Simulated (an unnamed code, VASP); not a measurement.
# MoSe: VASP beside the unnamed code

Contents of INCAR:

```
PREC     = Accurate       # precision mode
ENCUT    = 520            # plane-wave cutoff, eV
EDIFF    = 1E-7           # SCF threshold, eV
ISMEAR   = 0              # smearing method
SIGMA    = 0.05           # smearing width, eV
LREAL    = False          # projectors in reciprocal space
LASPH    = True           # aspherical terms in the spheres
NELM     = 150            # most SCF steps
ALGO     = Normal         # electronic algorithm
ISIF     = 2              # what is computed and relaxed
LWAVE    = False          # write WAVECAR
LCHARG   = False          # write CHGCAR
ISPIN    = 2              # spin polarisation
MAGMOM   = 1.07 0         # initial moments
LORBIT   = 11             # projections on sites
LMAXMIX  = 4              # l up to which the mixer works
GGA      = PE             # functional
NBANDS   = 21             # bands
```

KPOINTS

```
regular mesh
0
Gamma
  6 6 6
```

Contents of POSCAR:

```
MoSe
1.0
    0.0000000000      2.8438885532      2.8438885532
    2.8438885532      0.0000000000      2.8438885532
    2.8438885532      2.8438885532      0.0000000000
Mo Se
1 1
Direct
    0.0000000000      0.0000000000      0.0000000000
    0.2500000000      0.2500000000      0.2500000000
```

Input for the unnamed code:

```yaml
crystal:
  lattice:
    - [0.0, 2.8438885532, 2.8438885532]
    - [2.8438885532, 0.0, 2.8438885532]
    - [2.8438885532, 2.8438885532, 0.0]
  atoms:
    - { symbol: Mo, position: [0.0, 0.0, 0.0], spin: 1.07 }
    - { symbol: Se, position: [0.25, 0.25, 0.25] }
basis:
  ecutwfc: 420
  ecutrho_ratio: 4
kpoints:
  mp_grid: { grid: [6, 6, 6] }
hamiltonian:
  xc: pbe
scf:
  occupations: { method: gaussian, width: 0.05 }
output:
  forces: true
  stress: true
  eigenvalues: true
  populations: true
magnetization:
  spin_polarized: true
```

Alike in both runs: task single point; functional PBE; k mesh 6 × 6 × 6; occupations gaussian, width 0.05 eV; collinear spin.

|  | VASP | unnamed code |
| --- | --- | --- |
| version | VASP 6.6.1 | unnamed code |
| potentials or method | VASP PAW PBE potentials, release 64 (Mo_sv, Se) | scalar-relativistic, plane waves, PAW |
| plane-wave cutoff (eV) | 520 | 420 |
| valence electrons in the cell | 20 | 30 |

|  | VASP | unnamed code | unnamed code less VASP |
| --- | --- | --- | --- |
| gap on the k mesh at the Fermi level (eV) | none | none | - |
| pressure (GPa) | -0.6 | -0.8 | -0.15 |
| net moment per atom (μB) | 0.51 | 0.52 | +0.004 |
| size of the moment on the site where the two differ most (μB) | 0.92 | 0.74 | -0.184 |

Site moments also hang on the region over which each program counts them. A gap of «none» marks a metal or a gap that the smearing closes. With one functional, cell and mesh, what is left measures potentials, basis and numerics. VASP's potentials hold 20 valence electrons a cell and the unnamed code's 30, so a difference there can come from the potentials and not from the codes.

Cost of the runs:

- unnamed code: 2.1 s of wall time on 2 threads of an Arm Neoverse V2, started by `dft run input.yaml --threads 2 --pin off --max-ram 2662MiB --backend cpu --events-out ev --progress --plain --runs-dir out`.

Each run was timed once on a shared host, so it is rough. A time includes anything else that the run computed. The unnamed code was a development build.
